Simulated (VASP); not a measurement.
# PtSO: single point with r2SCAN

The system is PtSO, a slab with vacuum.

```xyz
3
Lattice="3.3412 0.0000 0.0000 -1.6706 2.8935 0.0000 0.0000 0.0000 18.3910" Properties=species:S:1:pos:R:3 pbc="T T T"
Pt    0.0000    0.0000    9.1634
O     0.0000    1.9290   10.3910
S     0.0000    1.9290    8.0000
```

```json
{
  "Program": "VASP 6.6.1",
  "Task": "single point",
  "Functional": "r2SCAN",
  "Potentials or basis": "VASP PAW PBE potentials, release 64 (Pt, O, S)",
  "Cutoff": "580 eV",
  "k mesh": "12 × 12 × 1",
  "Occupations": "fermi-dirac, width 0.02 eV",
  "Spin": "no spin polarisation",
  "Dipole correction": "yes",
  "Electric field (eV/Å)": "-0.2 eV/Å",
  "Further INCAR settings": "ALGO = Normal; EDIFF = 1e-06; NBANDS = 18; EFIELD = -0.2"
}
```

```json
{
 "Largest force": "0.027 eV/Å",
 "Band gap on the k mesh": "0.62 eV (least direct gap 0.84 eV)"
}
```

Forces on the atoms (eV/Å):
```
Pt   0.000  0.000 -0.027
O    0.000  0.000  0.012
S    0.000  0.000  0.015
```

Levels at points of the mesh, in eV from the valence-band top:
```tsv
k point	band 9	band 10	band 11	band 12	band 13	band 14
(0.00, 0.00, 0.00)	-0.83	-0.05	-0.05	1.62	1.62	3.33
(0.50, 0.00, 0.00)	-2.10	-1.74	-1.42	1.21	1.89	5.15
```

It took 5.1 min on 1 thread of AMD EPYC 7R13 Processor (Zen 3), with other jobs on the host, peak memory 0.38 GiB.

Caveat: the PAW data sets were made with another functional, which shifts forces and pressure a little; spin-orbit coupling is left out, which moves the levels of the heavy elements.
